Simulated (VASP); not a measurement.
Here is a VASP 6.6.1 calculation.

POSCAR

```
Os
1.0
    2.7341000000      0.0000000000      0.0000000000
   -1.3670500000      2.3678000565      0.0000000000
    0.0000000000      0.0000000000      4.3197000000
Os
2
Direct
    0.6666666667      0.3333333333      0.7500000000
    0.3333333333      0.6666666667      0.2500000000
```

The input INCAR.step1:

```
SYSTEM = Os
ALGO     = Normal         ! electronic algorithm
EDIFF    = 1E-6           ! SCF threshold, eV
ENCUT    = 460            ! plane-wave cutoff, eV
GGA      = CA             ! functional
GGA_COMPAT= .False.      
ISMEAR   = 1              ! smearing method
LASPH    = .True.         ! aspherical terms in the spheres
LCHARG   = .True.         ! write CHGCAR
LMAXMIX  = 4              ! l up to which the mixer works
LREAL    = .False.        ! projectors in reciprocal space
LWAVE    = .False.        ! write WAVECAR
NBANDS   = 24             ! bands
NELM     = 120            ! most SCF steps
PREC     = Accurate       ! precision mode
SIGMA    = 0.1            ! smearing width, eV
```

Contents of KPOINTS.step1:

```
k-points
0
Gamma
  13 13 7
```

File INCAR.step2:

```
SYSTEM = Os
ALGO     = Normal         ! electronic algorithm
EDIFF    = 1E-6           ! SCF threshold, eV
EMAX     = 17.4425      
EMIN     = -7.5575      
ENCUT    = 460            ! plane-wave cutoff, eV
GGA      = CA             ! functional
GGA_COMPAT= .False.      
ICHARG   = 11             ! starting density
ISMEAR   = -5             ! smearing method
LASPH    = .True.         ! aspherical terms in the spheres
LCHARG   = .False.        ! write CHGCAR
LMAXMIX  = 4              ! l up to which the mixer works
LORBIT   = 11             ! projections on sites
LREAL    = .False.        ! projectors in reciprocal space
LWAVE    = .False.        ! write WAVECAR
NBANDS   = 24             ! bands
NEDOS    = 4001           ! points of the DOS
NELM     = 120            ! most SCF steps
PREC     = Accurate       ! precision mode
```

File KPOINTS.step2:

```
Automatic mesh
0
Gamma
  34 34 19
  0 0 0
```

Potentials or basis: VASP PAW LDA potentials, release 64 (Os).

Run with:

```bash
$ cat potpaw_LDA.64/Os/POTCAR > POTCAR
$ cp INCAR.step1 INCAR
$ cp KPOINTS.step1 KPOINTS
$ mpirun -np 1 vasp_std > vasp.out
$ cp INCAR.step2 INCAR
$ cp KPOINTS.step2 KPOINTS
$ mpirun -np 1 vasp_std > vasp.out
```

**Question.** Estimate the density of states at the Fermi level.

**Answer.** 0.61 states/eV/atom.

Caveat: spin-orbit coupling is left out, which moves the levels of the heavy elements.

Timing: the VASP run behind this (2 atoms in its input) needed 2.8 min (wall time) on one MPI rank of Intel Xeon 6975P-C (Granite Rapids). The host was shared with other jobs.
